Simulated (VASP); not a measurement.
Crystal: HfC.

```xyz
2
Lattice="3.2880 0.0000 0.0000 1.6440 2.8475 0.0000 1.6440 0.9492 2.6847" Properties=species:S:1:pos:R:3 pbc="T T T"
Hf    3.2880    1.8984    1.3423
C     0.0000    0.0000    0.0000
```

```yaml
Program: VASP 6.6.1
Task: relaxation of cell and atoms
Functional: PBE
Dispersion: D3(BJ)
Potentials_or_basis: VASP PAW PBE potentials, release 64 (Hf_pv, C)
Cutoff: 600 eV
k_mesh: 11 × 11 × 11
Occupations: methfessel-paxton, width 0.1 eV
Spin: no spin polarisation
```

At the start: pressure -5.2 GPa; volume 12.57 Å³/atom.

**Question.** How do energy, volume and symmetry change on relaxing?

**Answer.** Over 3 steps the energy falls by 4.5 meV/atom and the volume is 12.30 Å³/atom (-2.2 %); space group Fm-3m (No. 225, to 0.1 Å) before and after.

Step by step:
```
step  energy change (eV)  largest force (eV/Å)  pressure (GPa)  volume (Å³)
   1              0.0000                0.0000           -5.23        25.14
   2              0.0191                0.0000           10.19        23.67
   3             -0.0091                0.0000           -0.05        24.60
```

Final structure:
```xyz
2
Lattice="3.2643 0.0000 0.0000 1.6322 2.8270 0.0000 1.6322 0.9423 2.6653" Properties=species:S:1:pos:R:3 pbc="T T T"
Hf    3.2643    1.8846    1.3326
C     0.0000    0.0000    0.0000
```

Time and hardware: the PBE+D3(BJ) cell relaxation behind this (2 atoms in its input) needed 46 s of wall time on one MPI rank of Intel Xeon 8481C. Command: `mpirun -np 1 vasp_std > vasp.out`. The host was shared, so the time is rough.
